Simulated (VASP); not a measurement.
# Se (P3_121) in VASP: notebook

Runs on Se. Level: PBEsol. Tasks: single point, relaxation of cell and atoms.

Everything below comes from runs of VASP 6.6.1. Logs are shortened: lines on timing, memory, paths and dates and some standing lists are left out, and cuts for length are marked.

**1. The cell of the first run**

The structure is trigonal, space group P3_121 (No. 152). Conventional cell: a = 3.817 Å, b = 3.817 Å, c = 5.142 Å, α = 90.00°, β = 90.00°, γ = 120.00°. Within 3.3 Å of Se (site symmetry 2) lie 6 Se at 2.46 to 2.99 Å.

**2. Single point, PBEsol**

File INCAR:

```
SYSTEM = Se
  PREC = Accurate
  ENCUT = 500
  EDIFF = 1E-6
  ISMEAR = 0
  SIGMA = 0.01
  LREAL = .FALSE.
  LASPH = .TRUE.
  NELM = 120
  ALGO = Normal
  ISIF = 2
  LWAVE = .FALSE.
  LCHARG = .FALSE.
  GGA = PS
  NBANDS = 16
  GGA_COMPAT = .FALSE.
```

File KPOINTS:

```
Automatic mesh
0
G
  6 6 6
  0 0 0
```

File POSCAR:

```
Se
1.0
    3.8174041587      0.0000000000      0.0000000000
   -1.9087020793      3.3059689779      0.0000000000
    0.0000000000      0.0000000000      5.1424587312
Se
3
Direct
    0.2673447820      0.0000000000      0.3333333333
    0.0000000000      0.2673447820      0.6666666667
    0.7326552180      0.7326552180      0.0000000000
```

Potentials or basis: VASP PAW PBE potentials, release 64 (Se).

Launch:

```sh
> cat potpaw_PBE.64/Se/POTCAR > POTCAR
> mpirun -np 1 vasp_std > vasp.out
```

OUTCAR:

```text
SYSTEM = Se
   PREC = Accurate
   ENCUT = 500
   EDIFF = 1E-6
   ISMEAR = 0
   LREAL = .FALSE.
   LASPH = .TRUE.
   NELM = 120
   ISIF = 2
   GGA = PS

 ion  position               nearest neighbor table
   1  0.267  0.000  0.333-   3 2.46   2 2.46
   2  0.000  0.267  0.667-   3 2.46   1 2.46
   3  0.733  0.733  0.000-   2 2.46   1 2.46

  LATTYP: Found a hexagonal cell.
 ALAT       =     3.8174041587
 C/A-ratio  =     1.3471087989

  Lattice vectors:

 A1 = (   3.8174041587,   0.0000000000,   0.0000000000)
 A2 = (  -1.9087020793,   3.3059689779,   0.0000000000)
 A3 = (   0.0000000000,   0.0000000000,   5.1424587312)

Analysis of symmetry for initial positions (statically):
=====================================================================
 Subroutine PRICEL returns:
 Original cell was already a primitive cell.

 Routine SETGRP: Setting up the symmetry group for a
 hexagonal supercell.

 Subroutine GETGRP returns: Found  6 space group operations
 (whereof  2 operations were pure point group operations)
 out of a pool of 24 trial point group operations.

The static configuration has the point symmetry C_2 .
 The point group associated with its full space group is D_3 .

Analysis of symmetry for dynamics (positions and initial velocities):
=====================================================================
 Subroutine PRICEL returns:
 Original cell was already a primitive cell.

 Routine SETGRP: Setting up the symmetry group for a
 hexagonal supercell.

 Subroutine GETGRP returns: Found  6 space group operations
 (whereof  2 operations were pure point group operations)
 out of a pool of 24 trial point group operations.

The dynamic configuration has the point symmetry C_2 .
 The point group associated with its full space group is D_3 .

 Subroutine INISYM returns: Found  6 space group operations
 (whereof  2 operations are pure point group operations),
 and found     1 'primitive' translations

----------------------------------------------------------------------------------------

                                     Primitive cell

  volume of cell :      64.8990

  direct lattice vectors                    reciprocal lattice vectors
     3.817404159  0.000000000  0.000000000     0.261958116  0.151241589  0.000000000
    -1.908702079  3.305968978  0.000000000     0.000000000  0.302483177  0.000000000
     0.000000000  0.000000000  5.142458731     0.000000000  0.000000000  0.194459509

  length of vectors
     3.817404159  3.817404159  5.142458731     0.302483177  0.302483177  0.194459509

  position of ions in fractional coordinates (direct lattice)
     0.267344782  0.000000000  0.333333333
     1.000000000  0.267344782  0.666666667
     0.732655218  0.732655218  0.000000000

  ion indices of the primitive-cell ions
   primitive index   ion index
                 1           1
                 2           2
                 3           3

----------------------------------------------------------------------------------------

 KPOINTS: Automatic mesh

Automatic generation of k-mesh.
 Grid dimensions read from file:
 generate k-points for:    6    6    6

 Generating k-lattice:

  Cartesian coordinates                     Fractional coordinates (reciprocal lattice)
     0.043659686  0.025206931  0.000000000     0.166666667  0.000000000  0.000000000
     0.000000000  0.050413863  0.000000000     0.000000000  0.166666667  0.000000000
     0.000000000  0.000000000  0.032409918     0.000000000  0.000000000  0.166666667

  Length of vectors
     0.050413863  0.050413863  0.032409918

  Shift w.r.t. Gamma in fractional coordinates (k-lattice)
     0.000000000  0.000000000  0.000000000

 Subroutine IBZKPT returns following result:
 ===========================================

 Found     34 irreducible k-points:

 Following reciprocal coordinates:
            Coordinates               Weight
  0.000000  0.000000  0.000000      1.000000
  0.166667  0.000000  0.000000      6.000000
  0.333333  0.000000  0.000000      6.000000
  0.500000  0.000000  0.000000      3.000000
  0.166667  0.166667  0.000000      6.000000
  0.333333  0.166667  0.000000     12.000000
[... 16 lines left out ...]
  0.500000  0.000000  0.333333      6.000000
  0.166667  0.166667  0.333333     12.000000
 [... further k-points ...]
   k-points           NKPTS =     34   k-points in BZ     NKDIM =     34   number of bands    NBANDS=     16
   number of dos      NEDOS =    301   number of ions     NIONS =      3
   total plane-waves  NPLWV =  31360
   dimension x,y,z NGX =    28 NGY =   28 NGZ =   40
   dimension x,y,z NGXF=    56 NGYF=   56 NGZF=   80
   ions per type =               3
   NGX,Y,Z   is equivalent  to a cutoff of  12.19, 12.19, 12.93 a.u.
   NGXF,Y,Z  is equivalent  to a cutoff of  24.39, 24.39, 25.86 a.u.
 SYSTEM =  Se
   PREC   = accura    normal or accurate (medium, high low for compatibility)
   ISTART =      0    job   : 0-new  1-cont  2-samecut
   ICHARG =      2    charge: 1-file 2-atom 10-const
   ISPIN  =      1    spin polarized calculation?
   LNONCOLLINEAR =      F non collinear calculations
   LSORBIT =      F    spin-orbit coupling
   LASPH  =      T    aspherical Exc in radial PAW
   ENCUT  =  500.0 eV  36.75 Ry    6.06 a.u.   6.96  6.96  9.38*2*pi/ulx,y,z
   NELM   =    120;   NELMIN=  2; NELMDL= -5     # of ELM steps
   EDIFF  = 0.1E-05   stopping-criterion for ELM
   LREAL  =      F    real-space projection
   EDIFFG = 0.1E-04   stopping-criterion for IOM
   NSW    =      0    number of steps for IOM
   IBRION =     -1    ionic relax: 0-MD 1-quasi-New 2-CG
   NFREE  =      0    steps in history (QN), initial steepest desc. (CG)
   ISIF   =      2    stress and relaxation
   ISYM   =      2    0-nonsym 1-usesym 2-fastsym
   POTIM  = 0.5000    time-step for ionic-motion
   TEBEG  =    0.0;   TEEND  =   0.0 temperature during run
   PSTRESS=    0.0 pullay stress
   NELECT =      18.0000    total number of electrons
   NUPDOWN=      -1.0000    fix difference up-down
   EMIN   =  10.00;   EMAX   =-10.00  energy-range for DOS
   EFERMI =   0.00;   METHOD = LEGACY
   ISMEAR =     0;   SIGMA  =   0.01  broadening in eV -4-tet -1-fermi 0-gaus
   EFERMI_NEDOS =   21; number of points for ismear=-14 and -15
   IALGO  =     38    algorithm
   IMIX   =      4    mixing-type and parameters
     AMIX     =   0.40;   BMIX     =  1.00
     AMIX_MAG =   1.60;   BMIX_MAG =  1.00
  volume/ion in A,a.u.               =      21.63       145.99
  Fermi-wavevector in a.u.,A,eV,Ry     =   1.067628  2.017523 15.508308  1.139828
  Thomas-Fermi vector in A             =   2.203250
   LORBIT       =      0    0 simple, 1 ext, 2 COOP (PROOUT), +10 PAW based schemes
   GGA     = PS    functional components
   LHFCALC =     F    Hartree Fock is set to
   AEXX    =    0.0000 exact exchange contribution
   IVDW    =     0    specifies the selected vdW correction
   LEPSILON=     F    determine dielectric tensor
   LRPA    =     F    only Hartree local field effects (RPA)
 non-spin polarized calculation
 Gauss-broadening in eV      SIGMA  =   0.01
  energy-cutoff  :      500.00
  volume of cell :       64.90
 maximum number of plane-waves:      1662
   NGX = 13   NGY = 13   NGZ = 19

 number of electron      17.9999996 magnetization

 Free energy of the ion-electron system (eV)
  ---------------------------------------------------
  ext. energy  EPLUGINS =         0.00000000
  ---------------------------------------------------
  free energy    TOTEN  =       -11.47921180 eV

  energy without entropy =      -11.47921180  energy(sigma->0) =      -11.47921180

 E-fermi :   5.1565     XC(G=0): -10.2280

 val. band max:        5.0997631278   @ k =   0.3333   0.3333   0.5000
 cond. band min:       5.1990021116   @ k =   0.3333   0.3333   0.5000
 fundamental gap:      0.0992389838
 Fermi energy:         5.1564543097

 k-point     1 :       0.0000    0.0000    0.0000
  band No.  band energies     occupation
      1     -11.6847      2.00000
      2      -7.3380      2.00000
      3      -7.3380      2.00000
      4       1.3244      2.00000
      5       1.7785      2.00000
      6       1.7785      2.00000
[... 8 lines left out ...]
     15      12.5804      0.00000
     16      13.0254      0.00000

 k-point     2 :       0.1667    0.0000    0.0000
  band No.  band energies     occupation
      1     -11.4270      2.00000
      2      -7.3908      2.00000
      3      -7.2438      2.00000
      4      -0.1308      2.00000
      5       0.7876      2.00000
      6       1.2566      2.00000
[... 8 lines left out ...]
     15      12.8652      0.00000
     16      13.3501      0.00000

 k-point     3 :       0.3333    0.0000    0.0000
  band No.  band energies     occupation
      1     -10.7415      2.00000
      2      -7.7919      2.00000
      3      -7.0292      2.00000
      4      -1.1572      2.00000
      5      -0.2207      2.00000
      6       0.5872      2.00000
[... 8 lines left out ...]
     15      14.2035      0.00000
     16      15.0448      0.00000

 k-point     4 :       0.5000    0.0000    0.0000
  band No.  band energies     occupation
      1     -10.1871      2.00000
      2      -8.2875      2.00000
      3      -6.9074      2.00000
      4      -1.1489      2.00000
      5      -0.5411      2.00000
      6       0.4980      2.00000
[... 8 lines left out ...]
     15      15.9521      0.00000
     16      16.6585      0.00000

 k-point     5 :       0.1667    0.1667    0.0000
  band No.  band energies     occupation
      1     -10.9499      2.00000
      2      -7.5345      2.00000
      3      -7.1942      2.00000
      4      -0.8409      2.00000
      5      -0.4846      2.00000
      6       1.3731      2.00000
[... 8 lines left out ...]
     15      13.6281      0.00000
     16      14.8742      0.00000

 k-point     6 :       0.3333    0.1667    0.0000
  band No.  band energies     occupation
      1     -10.2390      2.00000
      2      -7.9968      2.00000
      3      -7.1927      2.00000
      4      -1.0238      2.00000
      5      -0.6811      2.00000
      6       0.7012      2.00000
[... 8 lines left out ...]
     15      14.9622      0.00000
     16      15.6202      0.00000

 k-point     7 :       0.3333    0.3333    0.0000
  band No.  band energies     occupation
      1      -9.9224      2.00000
      2      -7.7522      2.00000
      3      -7.7522      2.00000
      4      -0.6700      2.00000
      5      -0.6700      2.00000
      6       1.1015      2.00000
[... 8 lines left out ...]
     15      12.4279      0.00000
     16      16.0426      0.00000

 k-point     8 :       0.0000    0.0000    0.1667
  band No.  band energies     occupation
      1     -11.5539      2.00000
      2      -8.5708      2.00000
      3      -6.0476      2.00000
      4       1.1754      2.00000
      5       1.4031      2.00000
      6       2.0680      2.00000
[... 8 lines left out ...]
     15      12.3123      0.00000
     16      12.9794      0.00000

 k-point     9 :       0.1667    0.0000    0.1667
  band No.  band energies     occupation
      1     -11.3014      2.00000
      2      -8.4286      2.00000
      3      -6.2386      2.00000
      4       0.0050      2.00000
      5       1.0402      2.00000
      6       1.4351      2.00000
[... 8 lines left out ...]
     15      12.3627      0.00000
     16      12.9295      0.00000
[... 172 lines left out ...]
 k-point    19 :       0.1667    0.0000    0.3333
  band No.  band energies     occupation
      1     -10.9249      2.00000
      2      -9.4522      2.00000
      3      -5.3371      2.00000
      4       0.1057      2.00000
      5       1.1246      2.00000
      6       1.8031      2.00000
[... 8 lines left out ...]
     15      12.3020      0.00000
     16      12.4829      0.00000

 k-point    20 :       0.0000    0.1667    0.3333
  band No.  band energies     occupation
      1     -10.9170      2.00000
      2      -9.4757      2.00000
      3      -5.2547      2.00000
      4      -0.0718      2.00000
      5       0.4718      2.00000
      6       1.5606      2.00000
[... 8 lines left out ...]
     15      12.5715      0.00000
     16      13.4748      0.00000

 k-point    21 :       0.3333    0.0000    0.3333
  band No.  band energies     occupation
      1     -10.3207      2.00000
      2      -8.9481      2.00000
      3      -6.4197      2.00000
      4      -0.8866      2.00000
      5       0.2420      2.00000
      6       0.9594      2.00000
[... 8 lines left out ...]
     15      13.1142      0.00000
     16      14.1396      0.00000

 k-point    22 :       0.0000    0.3333    0.3333
  band No.  band energies     occupation
      1     -10.2629      2.00000
      2      -9.1202      2.00000
      3      -6.1058      2.00000
      4      -1.6071      2.00000
      5      -0.2334      2.00000
      6       0.9406      2.00000
[... 8 lines left out ...]
     15      14.4014      0.00000
     16      14.7880      0.00000

 k-point    23 :       0.5000    0.0000    0.3333
  band No.  band energies     occupation
      1      -9.8297      2.00000
      2      -8.7854      2.00000
      3      -6.9077      2.00000
      4      -1.9974      2.00000
      5      -0.2078      2.00000
      6       0.6956      2.00000
[... 8 lines left out ...]
     15      15.7119      0.00000
     16      16.1239      0.00000

 k-point    24 :       0.1667    0.1667    0.3333
  band No.  band energies     occupation
      1     -10.4781      2.00000
      2      -9.1524      2.00000
      3      -5.9697      2.00000
      4      -0.7813      2.00000
      5      -0.0603      2.00000
      6       0.9905      2.00000
[... 8 lines left out ...]
     15      12.4238      0.00000
     16      14.0074      0.00000

 [... further k-points ...]

------------------------ aborting loop because EDIFF is reached ----------------------------------------

  FORCE on cell =-STRESS in cart. coord.  units (eV):
  Direction    XX          YY          ZZ          XY          YZ          ZX
  --------------------------------------------------------------------------------------
  -------------------------------------------------------------------------------------
  Total        1.6825758      1.6825758      1.7320965      0.0000000      0.0000000     -0.0000000
  in kB       41.5381820     41.5381820     42.7607123      0.0000000      0.0000000     -0.0000000
  external PRESSURE =      41.9456921 kB  Pullay stress =       0.0000000 kB

 VOLUME and BASIS-vectors are now :
 -----------------------------------------------------------------------------
  energy-cutoff  :      500.00
  volume of cell :       64.90
      direct lattice vectors                 reciprocal lattice vectors
     3.817404159  0.000000000  0.000000000     0.261958116  0.151241589  0.000000000
    -1.908702079  3.305968978  0.000000000     0.000000000  0.302483177  0.000000000
     0.000000000  0.000000000  5.142458731     0.000000000  0.000000000  0.194459509

 POSITION                                       TOTAL-FORCE (eV/Angst)
 -----------------------------------------------------------------------------------
      1.02056      0.00000      1.71415         0.025395      0.000000     -0.000000
     -0.51028      0.88383      3.42831        -0.012697      0.021993      0.000000
      1.39842      2.42214      0.00000        -0.012697     -0.021993     -0.000000
 -----------------------------------------------------------------------------------
    total drift:                               -0.000001     -0.000001      0.000000

  FREE ENERGIE OF THE ION-ELECTRON SYSTEM (eV)
  ---------------------------------------------------
  free  energy   TOTEN  =       -11.4792118021 eV

  energy  without entropy=      -11.4792118021  energy(sigma->0) =      -11.47921180
```

It took 22 s on 1 thread of Intel Xeon 8481C, shared host; peak memory 0.18 GiB.

Results:

- Free energy: -11.4792 eV
- Pressure: 4.2 GPa
- Largest force: 0.025 eV/Å
- Band gap on the k mesh: 0.10 eV

Forces on the atoms (eV/Å):
```
Se   0.025  0.000  0.000
Se  -0.013  0.022  0.000
Se  -0.013 -0.022  0.000
```

Caveat: the cell stands under pressure; the PAW data sets were made with another functional, which shifts forces and pressure a little. A k mesh can miss the band edges.

**3. Single point, PBEsol**

This run uses another cell than the first one, of 24.11 Å³/atom.

File INCAR:

```
SYSTEM = Se
PREC = Accurate ; ENCUT = 500
EDIFF = 1E-6 ; ISMEAR = 0
SIGMA = 0.01 ; LREAL = .False.
LASPH = .True. ; NELM = 120
ALGO = Normal ; ISIF = 2
LWAVE = .False. ; LCHARG = .False.
GGA = PS ; NBANDS = 16
GGA_COMPAT = .False.
```

File KPOINTS:

```
Automatic mesh
0
Gamma
  6 6 6
  0 0 0
```

File POSCAR:

```
Se
1.0
    4.0376719903      0.0000000000      0.0000000000
   -2.0188359952      3.4967265158      0.0000000000
    0.0000000000      0.0000000000      5.1227042719
Se
3
Direct
    0.2487243637      0.0000000000      0.3333333333
    0.0000000000      0.2487243637      0.6666666667
    0.7512756363      0.7512756363      0.0000000000
```

Potentials or basis: VASP PAW PBE potentials, release 64 (Se).

Launch:

```sh
> cat potpaw_PBE.64/Se/POTCAR > POTCAR
> mpirun -np 1 vasp_std > vasp.out
```

Wall time 42 s (1 thread of Intel Xeon (Emerald Rapids), shared host); peak memory 0.19 GiB.

It converged, with:

| Property | Result |
| --- | --- |
| Free energy | -11.5585 eV |
| Pressure | 0.2 GPa |
| Largest force | 0.033 eV/Å |
| Band gap on the k mesh | 0.43 eV |

Forces on the atoms (eV/Å):
```
Se   0.033  0.000  0.000
Se  -0.017  0.029  0.000
Se  -0.017 -0.029  0.000
```

Levels at points of the mesh, in eV from the valence-band top:
| k point | band 5 | band 6 | band 7 | band 8 | band 9 | band 10 | band 11 | band 12 | band 13 | band 14 |
| --- | --- | --- | --- | --- | --- | --- | --- | --- | --- | --- |
| (0.00, 0.00, 0.00) | -3.46 | -3.46 | -1.91 | -1.91 | -0.56 | 1.43 | 1.43 | 2.03 | 6.25 | 6.25 |
| (0.50, 0.00, 0.00) | -5.05 | -3.88 | -3.67 | -1.49 | -0.99 | 1.40 | 1.65 | 4.24 | 4.31 | 8.50 |
| (0.00, 0.00, 0.50) | -3.13 | -3.13 | -1.42 | -1.37 | -1.37 | 0.88 | 0.88 | 0.88 | 5.49 | 6.92 |
| (0.50, 0.00, 0.50) | -4.42 | -4.30 | -2.50 | -2.01 | -0.10 | 1.26 | 2.48 | 2.96 | 5.88 | 7.22 |

Caveat: the PAW data sets were made with another functional, which shifts forces and pressure a little.

[end of part 1 of 2]

The gap in the log of VASP goes by the Fermi energy; the results here count the filled bands.